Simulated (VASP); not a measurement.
Wanted: the native input for a VASP 6.6.1 run.

* Task: single point
* Functional: PBE
* Dispersion: D4
* Potentials or basis: VASP PAW PBE potentials, release 64 (Ca_sv, Mg, N)
* Cutoff: 600 eV
* k mesh: 2 × 2 × 1
* Occupations: gaussian, width 0.1 eV
* Spin: no spin polarisation
* Dipole correction: no
* Further INCAR settings: ALGO = Normal; EDIFF = 1e-06; NBANDS = 24

The structure of Ca2MgN2 lies in POSCAR:

```
Ca2MgN2
1.0
    3.1055337007     -1.7987363718      0.0000000000
    3.1055337007      1.7987363718      0.0000000000
   -0.0119057446      0.0000000000      8.2309665291
Ca Mg N
2 1 2
Direct
    0.8832775000      1.5412775000      1.0955630000
    0.5507225000      1.2087225000      1.5444370000
    0.2170000000      0.8750000000      0.8200000000
    0.8847860000      1.5427860000      1.6616470000
    0.5492140000      1.2072140000      0.9783530000
```

One way to write it, as run:

INCAR

```
SYSTEM = Ca2MgN2
PREC = Accurate
ENCUT = 600
EDIFF = 1E-6
ISMEAR = 0
SIGMA = 0.1
LREAL = .FALSE.
LASPH = .TRUE.
NELM = 120
ALGO = Normal
ISIF = 2
LWAVE = .FALSE.
LCHARG = .FALSE.
GGA = PE
IVDW = 13
NBANDS = 24
GGA_COMPAT = .FALSE.
```

KPOINTS

```
regular mesh
0
G
  2 2 1
  0 0 0
```

Potentials or basis: VASP PAW PBE potentials, release 64 (Ca_sv, Mg, N).

Run with:

```sh
$ cat potpaw_PBE.64/Ca_sv/POTCAR potpaw_PBE.64/Mg/POTCAR potpaw_PBE.64/N/POTCAR > POTCAR
$ mpirun -np 1 vasp_std > vasp.out
```

Results of the run:

```json
{"Pressure": "-2.2 GPa", "Largest force": "0.281 eV/Å", "Band gap on the k mesh": "zero (bands 16 and 17 overlap by 0.36 eV)", "Dispersion energy per atom": "-0.141 eV"}
```

Caveat: the k points lie up to 1.01 Å⁻¹ apart, too coarse for converged energies, forces and pressures; semilocal functionals underestimate gaps, and a narrow one can read as zero.

Wall time 18 s on 1 thread of Intel(R) Xeon(R) Platinum 8259CL CPU @ 2.50GHz (Skylake/Cascade Lake), with other jobs on the host, peak memory 0.24 GiB.
